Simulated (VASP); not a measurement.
Input of a VASP 6.6.1 run:

Contents of INCAR:

```
SYSTEM = AgW24S48
PREC     = Accurate       ! precision mode
ENCUT    = 400            ! plane-wave cutoff, eV
EDIFF    = 1E-6           ! SCF threshold, eV
ISMEAR   = 0              ! smearing method
SIGMA    = 0.01           ! smearing width, eV
LREAL    = Auto         
LASPH    = .TRUE.         ! aspherical terms in the spheres
NELM     = 120            ! most SCF steps
ALGO     = Normal         ! electronic algorithm
ISIF     = 2              ! what is computed and relaxed
LWAVE    = .FALSE.        ! write WAVECAR
LCHARG   = .FALSE.        ! write CHGCAR
GGA      = PE             ! functional
NBANDS   = 360            ! bands
NELECT   = 634.0        
GGA_COMPAT= .FALSE.
```

Contents of KPOINTS:

```
Automatic mesh
0
Gamma
  1 1 1
  0.25 0.25 0.25
```

POSCAR

```
AgW24S48
1.0
    9.3812495129      5.4162668230      0.0000000000
   -9.3812494189      5.4162669859      0.0000000000
    0.0000000000      0.0000000000     12.1647637100
W S Ag
24 48 1
Direct
    0.0035036879      0.3332030751      0.2583011181
    0.1665639542      0.1659707985      0.2555383680
    0.3290496730     -0.0040811687      0.2581389056
   -0.0000067797      0.1671481348      0.7449160201
    0.1678806962      0.0017611569      0.7449130859
    0.3301897887      0.3340603822      0.7420378691
   -0.0014038105      0.8326045237      0.2554987075
    0.1657365524      0.6654752119      0.2554978078
    0.3336838713      0.5001325291      0.2555218450
    0.0045748158      0.6713141454      0.7422774574
    0.1670493023      0.5012372389      0.7448587106
    0.3350244944      0.8346185595      0.7448998474
    0.4983757096      0.3330628899      0.2594342540
    0.6661918152      0.1652449021      0.2593871565
    0.8332861907      0.0005368120      0.2554530968
    0.4996476151      0.1663877571      0.7410158030
    0.6672495558     -0.0030965925      0.7421132916
    0.8352495008      0.3341804326      0.7409816279
    0.4991290819      0.8334233176      0.2555062686
    0.6663601125      0.6703452920      0.2583185897
    0.8339841738      0.5008158584      0.2594100322
    0.5003454420      0.6667194092      0.7449068723
    0.6674188693      0.5019862648      0.7410132093
    0.8345429731      0.8338160196      0.7449305198
    0.0021812368      0.3340579428      0.6138667256
    0.1650133567      0.1660070898      0.6140073922
    0.3325212940     -0.0007215988      0.6139009405
    0.0008654002      0.1670791471      0.1255408320
    0.1655180919     -0.0013856230      0.1255331465
    0.3346284131      0.3331513526      0.1259632852
   -0.0010160324      0.3340894944      0.8744820303
    0.1666544805      0.1679651450      0.8748800910
    0.3357336970      0.0024719356      0.8744913362
    0.0004654116      0.1651444876      0.3863276222
    0.1640173648     -0.0012334857      0.3863066811
    0.3313357586      0.3330875836      0.3865638349
    0.0016749511      0.8363242480      0.6141358515
    0.1695912989      0.6684329555      0.6140890123
    0.3331445745      0.5021127364      0.6140249428
   -0.0021652961      0.6647177235      0.1259037405
    0.1671208713      0.4993477350      0.1255035797
    0.3317582779      0.8324226605      0.1255188324
    0.0019082014      0.8347956322      0.8749090387
    0.1680975245      0.6685987380      0.8748557469
    0.3327971696      0.5001552620      0.8748117670
    0.0011362365      0.6680141746      0.3865077293
    0.1685970400      0.5012235146      0.3863971007
    0.3319702142      0.8309393360      0.3862837524
    0.4986577841      0.3340887496      0.6124457635
    0.6672845072      0.1653237702      0.6124769973
    0.8353250479     -0.0001256169      0.6141380825
    0.4943301930      0.1612579446      0.1324939370
    0.6663206051      0.0015152802      0.1259070136
    0.8383315259      0.3331492657      0.1325520612
    0.4953281460      0.3340543889      0.8678130095
    0.6673284956      0.1621289035      0.8678530914
    0.8334487426     -0.0004204153      0.8748449889
    0.4975160532      0.1643664019      0.3879496917
    0.6663183307     -0.0017171307      0.3864913270
    0.8350458209      0.3331606040      0.3879244777
    0.4992797223      0.8317830165      0.6139958971
    0.6674015108      0.6690076924      0.6139271291
    0.8361087831      0.5028865848      0.6124478009
    0.5002070459      0.6676461221      0.1255757252
    0.6662951443      0.5051318209      0.1325944518
    0.8324504312      0.8338859495      0.1254785949
    0.5011332724      0.8333106039      0.8749265780
    0.6673176022      0.6657270324      0.8744921993
    0.8392721541      0.5059723231      0.8678739578
    0.4982994908      0.6673428583      0.3863581079
    0.6663097027      0.5019082392      0.3879592640
    0.8343641356      0.8355054782      0.3863845023
    0.6668614079      0.3337501720      0.0002379055
```

Potentials or basis: VASP PAW PBE potentials, release 64 (W_sv, S, Ag).

Launch:

```bash
$ cat potpaw_PBE.64/W_sv/POTCAR potpaw_PBE.64/S/POTCAR potpaw_PBE.64/Ag/POTCAR > POTCAR
$ mpirun -np 1 vasp_std > vasp.out
```

(1) What does it give for the largest force?

## Answers

(1) 0.051 eV/Å.

Caveat: the cell carries a net charge on a neutralising background, which shifts energy and pressure.

Run time: the PBE single point behind this (73 atoms in its input) needed 2 h of wall time on one MPI rank of Intel Xeon 8259CL. The host was shared, so the time is rough.
